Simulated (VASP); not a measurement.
# TbCuH3 (Pm-3m) in VASP: single point with PBE+U

Aim: the single point of TbCuH3 with PBE+U.

Everything below comes from runs of VASP 6.6.1. Logs are shortened: lines on timing, memory, paths and dates and some standing lists are left out, and cuts for length are marked.

**1. The cell of the first run**

Symmetry: Pm-3m, No. 221, cubic system. The conventional cell has a = 3.648 Å, b = 3.648 Å, c = 3.648 Å, α = 90.00°, β = 90.00°, γ = 90.00°. Cu (site symmetry m-3m) has 6 H at 1.82 Å within 2.4 Å. Within 2.4 Å of H (site symmetry 4/mmm) lie 2 Cu at 1.82 Å. Within 3.4 Å of Tb (site symmetry m-3m) lie 12 H at 2.58 Å and 8 Cu at 3.16 Å.

**2. Single point, PBE+U, collinear spin, ferrimagnetic start**

INCAR

```
ALGO = Normal ; EDIFF = 1E-6
ENCUT = 600 ; GGA = PE
GGA_COMPAT = F ; ISIF = 2
ISMEAR = -1 ; ISPIN = 2
LASPH = T ; LCHARG = T
LDAU = T ; LDAUJ = 0 0 0
LDAUL = 2 -1 3 ; LDAUPRINT = 1
LDAUTYPE = 2 ; LDAUU = 6.5 0 2.86
LELF = T ; LMAXMIX = 6
LORBIT = 11 ; LREAL = F
LVHAR = T ; LWAVE = F
MAGMOM = 0 0.6 0.6 0.6 -0.92 ; NBANDS = 28
NELM = 200 ; PREC = Accurate
SIGMA = 0.1
```

KPOINTS

```
k-points
0
Gamma
  7 7 7
```

POSCAR

```
TbCuH3
1.0
    3.6482736700      0.0000000000      0.0000000000
    0.0000000000      3.6482736700      0.0000000000
    0.0000000000      0.0000000000      3.6482736700
Cu H Tb
1 3 1
Direct
    0.0000000000      0.0000000000      0.0000000000
    0.5000000000      0.0000000000      0.0000000000
    0.0000000000      0.5000000000      0.0000000000
    0.0000000000      0.0000000000      0.5000000000
    0.5000000000      0.5000000000      0.5000000000
```

Potentials or basis: VASP PAW PBE potentials, release 64 (Cu, H, Tb).

Started as:

```sh
cat potpaw_PBE.64/Cu/POTCAR potpaw_PBE.64/H/POTCAR potpaw_PBE.64/Tb/POTCAR > POTCAR
mpirun -np 1 vasp_std > vasp.out
```

OUTCAR:

```text
EDIFF = 1E-6
   ENCUT = 600
   GGA = PE
   ISIF = 2
   ISMEAR = -1
   ISPIN = 2
   LASPH = T
   LORBIT = 11
   LREAL = F
   NELM = 200
   PREC = Accurate

 ion  position               nearest neighbor table
   1  0.000  0.000  0.000-   2 1.82   3 1.82   4 1.82   4 1.82   3 1.82   2 1.82   5 3.16   5 3.16
                             5 3.16   5 3.16   5 3.16   5 3.16   5 3.16   5 3.16
   2  0.500  0.000  0.000-   1 1.82   1 1.82
   3  0.000  0.500  0.000-   1 1.82   1 1.82
   4  0.000  0.000  0.500-   1 1.82   1 1.82
   5  0.500  0.500  0.500-   1 3.16   1 3.16   1 3.16   1 3.16   1 3.16   1 3.16   1 3.16   1 3.16

  LATTYP: Found a simple cubic cell.
 ALAT       =     3.6482736700

  Lattice vectors:

 A1 = (   3.6482736700,   0.0000000000,   0.0000000000)
 A2 = (   0.0000000000,   3.6482736700,   0.0000000000)
 A3 = (   0.0000000000,   0.0000000000,   3.6482736700)

Analysis of symmetry for initial positions (statically):
=====================================================================
 Subroutine PRICEL returns:
 Original cell was already a primitive cell.

 Routine SETGRP: Setting up the symmetry group for a
 simple cubic supercell.

 Subroutine GETGRP returns: Found 48 space group operations
 (whereof 48 operations were pure point group operations)
 out of a pool of 48 trial point group operations.

The static configuration has the point symmetry O_h .

Analysis of symmetry for dynamics (positions and initial velocities):
=====================================================================
 Subroutine PRICEL returns:
 Original cell was already a primitive cell.

 Routine SETGRP: Setting up the symmetry group for a
 simple cubic supercell.

 Subroutine GETGRP returns: Found 48 space group operations
 (whereof 48 operations were pure point group operations)
 out of a pool of 48 trial point group operations.

The dynamic configuration has the point symmetry O_h .

Analysis of structural, dynamic, and magnetic symmetry:
=====================================================================
 Subroutine PRICEL returns:
 Original cell was already a primitive cell.

 Routine SETGRP: Setting up the symmetry group for a
 simple cubic supercell.

 Subroutine GETGRP returns: Found 48 space group operations
[... 220 lines left out ...]
  o =  0.9909  v =  0.0000  0.0000  0.0000  0.0000  0.0000  0.0000  0.0000 -0.0005  0.0000  0.0006 -0.0000 -0.0445 -0.9984 -0.0345      0.0000  0.0000  0.0000  0.0000  0.0000  0.0000  0.0000  0.0000  0.0000  0.0000  0.0000  0.0000  0.0000  0.0000

 number of electron      33.0000005 magnetization      -6.4221638

 Free energy of the ion-electron system (eV)
  ---------------------------------------------------
  ext. energy  EPLUGINS =         0.00000000
  ---------------------------------------------------
  free energy    TOTEN  =       -22.18313036 eV

  energy without entropy =      -22.07780273  energy(sigma->0) =      -22.13046655

 E-fermi :   5.4315     XC(G=0): -11.1597

 val. band max:        5.3951585975   @ k =   0.2857   0.2857   0.1429
 cond. band min:       5.4319448543   @ k =   0.1429   0.1429   0.1429
 fundamental gap:      0.0367862568
 Fermi energy:         5.4315443816

 spin component 1

 k-point     1 :       0.0000    0.0000    0.0000
  band No.  band energies     occupation
      1     -39.0813      1.00000
      2     -16.2505      1.00000
      3     -16.2505      1.00000
      4     -16.2505      1.00000
      5      -5.1149      1.00000
      6      -2.2410      1.00000
[... 609 lines left out ...]
     27      12.4638      0.00000
     28      12.4639      0.00000
 Fermi energy:         5.4315443816

 spin component 2

 k-point     1 :       0.0000    0.0000    0.0000
  band No.  band energies     occupation
      1     -41.8160      1.00000
      2     -18.3036      1.00000
      3     -18.3036      1.00000
      4     -18.3036      1.00000
      5      -5.3283      1.00000
      6      -2.2519      1.00000
[... 609 lines left out ...]
     27      11.3584      0.00000
     28      11.4590      0.00000

------------------------ aborting loop because EDIFF is reached ----------------------------------------

  FORCE on cell =-STRESS in cart. coord.  units (eV):
  Direction    XX          YY          ZZ          XY          YZ          ZX
  --------------------------------------------------------------------------------------
  -------------------------------------------------------------------------------------
  Total       -0.6783906     -0.6783906     -0.6783906      0.0000000      0.0000000      0.0000000
  in kB      -22.3835079    -22.3835079    -22.3835079      0.0000000      0.0000000      0.0000000
  external PRESSURE =     -22.3835079 kB  Pullay stress =       0.0000000 kB

 VOLUME and BASIS-vectors are now :
 -----------------------------------------------------------------------------
  energy-cutoff  :      600.00
  volume of cell :       48.56
      direct lattice vectors                 reciprocal lattice vectors
     3.648273670  0.000000000  0.000000000     0.274102244  0.000000000  0.000000000
     0.000000000  3.648273670  0.000000000     0.000000000  0.274102244  0.000000000
     0.000000000  0.000000000  3.648273670     0.000000000  0.000000000  0.274102244

 POSITION                                       TOTAL-FORCE (eV/Angst)
 -----------------------------------------------------------------------------------
      0.00000      0.00000      0.00000         0.000000      0.000000      0.000000
      1.82414      0.00000      0.00000         0.000000      0.000000      0.000000
      0.00000      1.82414      0.00000         0.000000      0.000000      0.000000
      0.00000      0.00000      1.82414         0.000000      0.000000      0.000000
      1.82414      1.82414      1.82414         0.000000      0.000000      0.000000
 -----------------------------------------------------------------------------------
    total drift:                                0.000000      0.000000      0.000000

  FREE ENERGIE OF THE ION-ELECTRON SYSTEM (eV)
  ---------------------------------------------------
  free  energy   TOTEN  =       -22.1831303645 eV

  energy  without entropy=      -22.0778027336  energy(sigma->0) =      -22.13046655

 total charge

# of ion       s       p       d       f       tot
--------------------------------------------------
    1        0.391   0.403   9.424   0.000  10.218
    2        0.506   0.014   0.000   0.000   0.520
    3        0.506   0.014   0.000   0.000   0.520
    4        0.506   0.014   0.000   0.000   0.520
    5        2.021   5.622   0.567   8.084  16.294
--------------------------------------------------
tot          3.931   6.068   9.991   8.084  28.073

 magnetization (x)

# of ion       s       p       d       f       tot
--------------------------------------------------
    1        0.002   0.000   0.000   0.000   0.003
    2        0.015  -0.002   0.000   0.000   0.014
    3        0.015  -0.002   0.000   0.000   0.014
    4        0.015  -0.002   0.000   0.000   0.014
    5       -0.003   0.050  -0.258  -5.755  -5.966
--------------------------------------------------
tot          0.045   0.045  -0.258  -5.755  -5.922
```

OSZICAR:

```text
N       E                     dE             d eps       ncg     rms          rms(c)
DAV:   1     0.228884521935E+03    0.22888E+03   -0.13190E+04  3000   0.592E+03
DAV:   2     0.291046323182E+02   -0.19978E+03   -0.17575E+03  2732   0.479E+02
DAV:   3    -0.916041868639E+01   -0.38265E+02   -0.35954E+02  2844   0.158E+02
[... 13 lines left out ...]
DAV:  17    -0.221830806493E+02    0.22950E-04   -0.28059E-04  3824   0.766E-01    0.230E-01
DAV:  18    -0.221831316076E+02   -0.50958E-04   -0.10767E-04  4228   0.248E-01    0.749E-02
DAV:  19    -0.221831298046E+02    0.18030E-05   -0.10800E-05  3824   0.122E-01    0.563E-02
DAV:  20    -0.221831300113E+02   -0.20674E-06   -0.10020E-05  3268   0.127E-01    0.137E-02
DAV:  21    -0.221831303645E+02   -0.35315E-06   -0.26695E-06  2692   0.223E-02
   1 F= -.22183130E+02 E0= -.22130467E+02  d E =-.105328E+00  mag=    -6.4216
```

It took 2.4 min on 1 thread of AMD EPYC (Zen 3), shared host; peak memory 0.21 GiB.

Results:

```
Free energy                                           : -22.1831 eV
Pressure                                              : -2.2 GPa
Net moment                                            : -6.42 μB per cell
Site moments                                          : Cu +0.00; H +0.01; Tb -5.97 μB
Valence electrons inside the program's atomic spheres : Cu 10.22; H 0.52; Tb 16.29
```

Levels at points of the mesh, in eV from the Fermi level:
Spin up:
```
           k point  band 10  band 11  band 12  band 13  band 14  band 15  band 16  band 17
(0.00, 0.00, 0.00)    -5.43    -2.61    -1.80    -1.80     0.27     0.27     0.27     0.92
```
Spin down:
```csv
k point,band 16,band 17,band 18,band 19,band 20,band 21,band 22,band 23,band 24,band 25
"(0.00, 0.00, 0.00)",-5.48,-5.48,-2.27,-2.27,3.25,3.25,3.25,3.25,3.25,3.43
```

Eigenvalues of the final occupation matrices:
```tsv
site	spin	trace	eigenvalues
site 1 d	1	4.72	0.93 0.93 0.93 0.97 0.97
site 1 d	2	4.72	0.94 0.94 0.94 0.96 0.96
site 5 f	1	1.17	0.01 0.01 0.01 0.06 0.06 0.06 0.97
site 5 f	2	6.92	0.99 0.99 0.99 0.99 0.99 0.99 0.99
```

Caveat: the magnetic or orbital state may not be the lowest; spin-orbit coupling is left out, which moves the levels of the heavy elements. The state reached can hang on the start; a lower one may exist.
